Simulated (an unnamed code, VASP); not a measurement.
## CdSe: VASP beside the unnamed code

```xyz
2
Lattice="0.0000 3.0410 3.0410 3.0410 0.0000 3.0410 3.0410 3.0410 0.0000" Properties=species:S:1:pos:R:3 pbc="T T T"
Cd    0.0000    0.0000    0.0000
Se    1.5205    1.5205    1.5205
```

Alike in both runs: functional PBEsol; k mesh 10 × 10 × 10; occupations gaussian, width 0.02 eV; no spin polarisation.

The unnamed code relaxed the structure, and its values are those at the end. VASP's run is a single point on that final structure, the one shown.

|  | VASP | unnamed code |
| --- | --- | --- |
| version | VASP 6.6.1 | unnamed code |
| potentials or method | VASP PAW PBE potentials, release 64 (Cd, Se) | scalar-relativistic, plane waves, PAW |
| plane-wave cutoff (eV) | 500 | 420 |
| valence electrons in the cell | 18 | 36 |

```csv
,VASP,unnamed code,unnamed code less VASP
gap on the k mesh at the Fermi level (eV),0.48,0.48,-0.003
least direct gap on the mesh (eV),0.48,0.48,-0.003
pressure (GPa),0.3,0.0,-0.33
```

VASP's potentials were made for PBE, not for PBEsol, and the unnamed code warns of the same on its side. VASP's potentials hold 18 valence electrons a cell and the unnamed code's 36, so a difference there can come from the potentials and not from the codes.

Run times:

|  | VASP | unnamed code |
| --- | --- | --- |
| wall time | not given | 4.8 s |
| run on | 1 core | 4 threads |
| processor | Intel Xeon 8259CL | AMD EPYC 7R43 (Zen 3) |
| launch command | `mpirun -np 1 vasp_std > vasp.out` | `dft run input.yaml --threads 4 --pin off --max-ram 10240MiB --backend cpu --events-out ev --progress --plain --runs-dir out` |

Each time is that of a single run on a host shared with other jobs, which can slow it. The unnamed code's time covers its whole relaxation, of 4 steps. The unnamed code was a development build.
